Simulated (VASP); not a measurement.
# B3N (Pm-3m) in VASP: notebook

Runs on B3N. Level: PBE. Tasks: single point.

All numbers are computed with VASP 6.6.1; they aren't measurements. Logs are shortened: lines on timing, memory, paths and dates and some standing lists are left out, and cuts for length are marked.

## 1. The cell of the first run

The structure is cubic, space group Pm-3m (No. 221). Conventional cell: a = 2.990 Å, b = 2.990 Å, c = 2.990 Å, α = 90.00°, β = 90.00°, γ = 90.00°. B (site symmetry 4/mmm) has 8 B at 2.11 Å and 4 N at 2.11 Å within 2.8 Å. N (site symmetry m-3m) has 12 B at 2.11 Å within 2.8 Å.

The cell was generated, and may not be a known phase.

## 2. Single point, PBE

Input file INCAR:

```
ALGO = Normal
EDIFF = 1E-6
ENCUT = 600
GGA = PE
GGA_COMPAT = False
ISIF = 2
ISMEAR = 0
LASPH = True
LCHARG = False
LREAL = False
LWAVE = False
NBANDS = 15
NELM = 120
PREC = Accurate
SIGMA = 0.2
```

Input file KPOINTS:

```
k-points
0
Gamma
  6 6 6
```

Input file POSCAR:

```
B3N
1.0
    2.9895277492      0.0000000000      0.0000000000
    0.0000000000      2.9895277492      0.0000000000
    0.0000000000      0.0000000000      2.9895277492
B N
3 1
Direct
    0.5000000000      0.0000000000      0.0000000000
    0.0000000000      0.5000000000      0.0000000000
    0.0000000000      0.0000000000      0.5000000000
    0.5000000000      0.5000000000      0.5000000000
```

Potentials or basis: VASP PAW PBE potentials, release 64 (B, N).

Command:

```bash
$ cat potpaw_PBE.64/B/POTCAR potpaw_PBE.64/N/POTCAR > POTCAR
$ mpirun -np 1 vasp_std > vasp.out
```

OUTCAR:

```text
EDIFF = 1E-6
   ENCUT = 600
   GGA = PE
   ISIF = 2
   ISMEAR = 0
   LASPH = True
   LREAL = False
   NELM = 120
   PREC = Accurate

 ion  position               nearest neighbor table
   1  0.500  0.000  0.000-   2 2.11   3 2.11   3 2.11   2 2.11   2 2.11   3 2.11   3 2.11   2 2.11

   2  0.000  0.500  0.000-   1 2.11   3 2.11   3 2.11   1 2.11   3 2.11   3 2.11   1 2.11   1 2.11

   3  0.000  0.000  0.500-   1 2.11   2 2.11   1 2.11   2 2.11   2 2.11   2 2.11   1 2.11   1 2.11

   4  0.500  0.500  0.500-

  LATTYP: Found a simple cubic cell.
 ALAT       =     2.9895277492

  Lattice vectors:

 A1 = (   2.9895277492,   0.0000000000,   0.0000000000)
 A2 = (   0.0000000000,   2.9895277492,   0.0000000000)
 A3 = (   0.0000000000,   0.0000000000,   2.9895277492)

Analysis of symmetry for initial positions (statically):
=====================================================================
 Subroutine PRICEL returns:
 Original cell was already a primitive cell.

 Routine SETGRP: Setting up the symmetry group for a
 simple cubic supercell.

 Subroutine GETGRP returns: Found 48 space group operations
 (whereof 48 operations were pure point group operations)
 out of a pool of 48 trial point group operations.

The static configuration has the point symmetry O_h .

Analysis of symmetry for dynamics (positions and initial velocities):
=====================================================================
 Subroutine PRICEL returns:
 Original cell was already a primitive cell.

 Routine SETGRP: Setting up the symmetry group for a
 simple cubic supercell.

 Subroutine GETGRP returns: Found 48 space group operations
 (whereof 48 operations were pure point group operations)
 out of a pool of 48 trial point group operations.

The dynamic configuration has the point symmetry O_h .

 Subroutine INISYM returns: Found 48 space group operations
 (whereof 48 operations are pure point group operations),
 and found     1 'primitive' translations

----------------------------------------------------------------------------------------

                                     Primitive cell

  volume of cell :      26.7182

  direct lattice vectors                    reciprocal lattice vectors
     2.989527749  0.000000000  0.000000000     0.334500993  0.000000000  0.000000000
     0.000000000  2.989527749  0.000000000     0.000000000  0.334500993  0.000000000
     0.000000000  0.000000000  2.989527749     0.000000000  0.000000000  0.334500993
[... 96 lines left out ...]
   EMIN   =  10.00;   EMAX   =-10.00  energy-range for DOS
   EFERMI =   0.00;   METHOD = LEGACY
   ISMEAR =     0;   SIGMA  =   0.20  broadening in eV -4-tet -1-fermi 0-gaus
   EFERMI_NEDOS =   21; number of points for ismear=-14 and -15
   IALGO  =     38    algorithm
   IMIX   =      4    mixing-type and parameters
     AMIX     =   0.40;   BMIX     =  1.00
     AMIX_MAG =   1.60;   BMIX_MAG =  1.00
  volume/ion in A,a.u.               =       6.68        45.08
  Fermi-wavevector in a.u.,A,eV,Ry     =   1.319821  2.494099 23.700350  1.741927
  Thomas-Fermi vector in A             =   2.449691
   LORBIT       =      0    0 simple, 1 ext, 2 COOP (PROOUT), +10 PAW based schemes
   GGA     = PE    functional components
   LHFCALC =     F    Hartree Fock is set to
   AEXX    =    0.0000 exact exchange contribution
   IVDW    =     0    specifies the selected vdW correction
   LEPSILON=     F    determine dielectric tensor
   LRPA    =     F    only Hartree local field effects (RPA)
 non-spin polarized calculation
 Gauss-broadening in eV      SIGMA  =   0.20
  energy-cutoff  :      600.00
  volume of cell :       26.72
 maximum number of plane-waves:       912
 NGX is ok and might be reduce to    24
   NGX = 11   NGY = 11   NGZ = 11

 number of electron      14.0000000 magnetization

 Free energy of the ion-electron system (eV)
  ---------------------------------------------------
  ext. energy  EPLUGINS =         0.00000000
  ---------------------------------------------------
  free energy    TOTEN  =       -19.29711664 eV

  energy without entropy =      -19.26965648  energy(sigma->0) =      -19.28338656

 E-fermi :   8.8151     XC(G=0): -12.6778

 val. band max:        8.8136985038   @ k =   0.3333   0.3333   0.0000
 cond. band min:       8.8232648013   @ k =   0.0000   0.0000   0.0000
 fundamental gap:      0.0095662975
 Fermi energy:         8.8150895022

 k-point     1 :       0.0000    0.0000    0.0000
  band No.  band energies     occupation
      1     -11.1210      2.00000
      2       0.7401      2.00000
      3       1.5183      2.00000
      4       1.5183      2.00000
      5       1.5183      2.00000
      6       8.8233      0.95390
      7       8.8233      0.95390
      8      10.5590      0.00000
      9      10.5590      0.00000
     10      10.5590      0.00000
     11      14.7046      0.00000
     12      14.7046      0.00000
     13      14.7046      0.00000
     14      21.2721      0.00000
[... 329 lines left out ...]
      2      -0.8224      2.00000
      3      -0.8224      2.00000
      4      -0.8224      2.00000
      5       0.2619      2.00000
      6       3.7347      2.00000
      7       3.7347      2.00000
      8       3.7347      2.00000
      9      14.0421      0.00000
     10      14.0421      0.00000
     11      14.0421      0.00000
     12      20.6570      0.00000
     13      20.6570      0.00000
     14      20.7463      0.00000
     15      20.7463      0.00000

------------------------ aborting loop because EDIFF is reached ----------------------------------------

  FORCE on cell =-STRESS in cart. coord.  units (eV):
  Direction    XX          YY          ZZ          XY          YZ          ZX
  --------------------------------------------------------------------------------------
  -------------------------------------------------------------------------------------
  Total       -0.1359939     -0.1359939     -0.1359939     -0.0000000     -0.0000000      0.0000000
  in kB       -8.1549691     -8.1549691     -8.1549691     -0.0000000     -0.0000000      0.0000000
  external PRESSURE =      -8.1549691 kB  Pullay stress =       0.0000000 kB

 VOLUME and BASIS-vectors are now :
 -----------------------------------------------------------------------------
  energy-cutoff  :      600.00
  volume of cell :       26.72
      direct lattice vectors                 reciprocal lattice vectors
     2.989527749  0.000000000  0.000000000     0.334500993  0.000000000  0.000000000
     0.000000000  2.989527749  0.000000000     0.000000000  0.334500993  0.000000000
     0.000000000  0.000000000  2.989527749     0.000000000  0.000000000  0.334500993

 POSITION                                       TOTAL-FORCE (eV/Angst)
 -----------------------------------------------------------------------------------
      1.49476      0.00000      0.00000         0.000000      0.000000      0.000000
      0.00000      1.49476      0.00000         0.000000      0.000000      0.000000
      0.00000      0.00000      1.49476         0.000000      0.000000      0.000000
      1.49476      1.49476      1.49476         0.000000      0.000000      0.000000
 -----------------------------------------------------------------------------------
    total drift:                                0.000000      0.000000     -0.000000

  FREE ENERGIE OF THE ION-ELECTRON SYSTEM (eV)
  ---------------------------------------------------
  free  energy   TOTEN  =       -19.2971166403 eV

  energy  without entropy=      -19.2696564839  energy(sigma->0) =      -19.28338656
```

OSZICAR:

```text
N       E                     dE             d eps       ncg     rms          rms(c)
DAV:   1     0.309006369909E+02    0.30901E+02   -0.75546E+03   600   0.988E+02
DAV:   2    -0.176130414651E+02   -0.48514E+02   -0.44189E+02   839   0.190E+02
DAV:   3    -0.193917270732E+02   -0.17787E+01   -0.17638E+01   663   0.319E+01
DAV:   4    -0.193971576574E+02   -0.54306E-02   -0.54247E-02   790   0.191E+00
DAV:   5    -0.193971975872E+02   -0.39930E-04   -0.39930E-04   670   0.124E-01    0.328E+00
DAV:   6    -0.193228367314E+02    0.74361E-01   -0.75277E-02   691   0.179E+00    0.187E+00
DAV:   7    -0.193006594952E+02    0.22177E-01   -0.48175E-02   684   0.138E+00    0.812E-01
DAV:   8    -0.192971186456E+02    0.35408E-02   -0.99350E-03   691   0.705E-01    0.162E-01
DAV:   9    -0.192971307469E+02   -0.12101E-04   -0.79060E-04   712   0.215E-01    0.360E-02
DAV:  10    -0.192971159596E+02    0.14787E-04   -0.45901E-05   790   0.535E-02    0.107E-02
DAV:  11    -0.192971166403E+02   -0.68073E-06   -0.35194E-06   593   0.147E-02
   1 F= -.19297117E+02 E0= -.19283387E+02  d E =-.274602E-01
```

It took 4.5 s on 1 thread of Intel Xeon 8481C, shared host; peak memory 0.13 GiB.

What came out:

* Free energy: -19.2971 eV
* Pressure: -0.8 GPa
* Band gap on the k mesh: zero (bands 7 and 8 overlap by 6.62 eV)

## 3. Single point, PBE

Input file INCAR:

```
  PREC = Accurate
  ENCUT = 600
  EDIFF = 1E-6
  ISMEAR = 0
  SIGMA = 0.2
  LREAL = F
  LASPH = T
  NELM = 120
  ALGO = Normal
  ISIF = 2
  LWAVE = F
  LCHARG = F
  GGA = PE
  NBANDS = 15
  GGA_COMPAT = F
```

Input file KPOINTS:

```
Automatic mesh
0
Gamma
  6 6 6
```

Input file POSCAR:

```
B3N
1.0
    2.9894152933      0.0000000000      0.0000000000
    0.0000000000      2.9894152933      0.0000000000
    0.0000000000      0.0000000000      2.9894152933
B N
3 1
Direct
    0.0000000000      0.5000000000      0.5000000000
    0.5000000000      0.0000000000      0.5000000000
    0.5000000000      0.5000000000      0.0000000000
    0.0000000000      0.0000000000      0.0000000000
```

Potentials or basis: VASP PAW PBE potentials, release 64 (B, N).

Command:

```bash
$ cat potpaw_PBE.64/B/POTCAR potpaw_PBE.64/N/POTCAR > POTCAR
$ mpirun -np 1 vasp_std > vasp.out
```

Run time: 6.7 s. Hardware: 1 thread of Intel Xeon 8481C, shared host; peak memory 0.13 GiB.

It converged, with:

| Item | Value |
| --- | --- |
| Free energy | -19.2971 eV |
| Pressure | -0.8 GPa |
| Band gap on the k mesh | zero (bands 7 and 8 overlap by 6.62 eV) |

Levels at points of the mesh, in eV from the Fermi level:
| k point | band 4 | band 5 | band 6 | band 7 | band 8 | band 9 | band 10 | band 11 |
| --- | --- | --- | --- | --- | --- | --- | --- | --- |
| (0.00, 0.00, 0.00) | -7.30 | -7.30 | 0.01 | 0.01 | 1.74 | 1.74 | 1.74 | 5.89 |
| (0.50, 0.00, 0.00) | -4.95 | -4.36 | -2.15 | -2.15 | -1.87 | 0.99 | 3.51 | 5.55 |
| (0.50, 0.50, 0.00) | -10.52 | -3.42 | -1.39 | 1.54 | 1.69 | 1.69 | 2.03 | 2.03 |
| (0.50, 0.50, 0.50) | -9.64 | -8.55 | -5.08 | -5.08 | -5.08 | 5.23 | 5.23 | 5.23 |
